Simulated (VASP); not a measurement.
Input of a VASP 6.6.1 run:

The input INCAR:

```
PREC     = Accurate       # precision mode
ENCUT    = 520            # plane-wave cutoff, eV
EDIFF    = 1E-7           # SCF threshold, eV
ISMEAR   = 1              # smearing method
SIGMA    = 0.02           # smearing width, eV
LREAL    = False          # projectors in reciprocal space
LASPH    = True           # aspherical terms in the spheres
NELM     = 80             # most SCF steps
ALGO     = Normal         # electronic algorithm
ISIF     = 2              # what is computed and relaxed
LWAVE    = False          # write WAVECAR
LCHARG   = False          # write CHGCAR
GGA      = PE             # functional
NBANDS   = 14             # bands
```

KPOINTS

```
Automatic mesh
0
Gamma
  13 13 10
```

File POSCAR:

```
Br
1.0
    3.9711522847      0.0000000000      0.0000000000
   -1.9855761423      3.4391187608      0.0000000000
    0.0000000000      0.0000000000      4.3030937606
Br
2
Direct
    0.3333333333      0.6666666667      0.2500000000
    0.6666666667      0.3333333333      0.7500000000
```

Potentials or basis: VASP PAW PBE potentials, release 64 (Br).

Command:

```console
$ cat potpaw_PBE.64/Br/POTCAR > POTCAR
$ mpirun -np 1 vasp_std > vasp.out
```

Problem. Estimate the pressure.

Solution. -0.6 GPa.

Problem. What does it give for the band gap on the k mesh?

Solution. Zero (bands 7 and 8 overlap by 1.87 eV).

Stress tensor (GPa, compression positive):
```
-0.47  0.00  0.00
 0.00 -0.47  0.00
 0.00  0.00 -0.77
```

Cost: the PBE single point behind this (2 atoms in its input) took 26 s on one MPI rank of AMD EPYC 9R45 (Zen 5). The host was shared, so the time is rough.
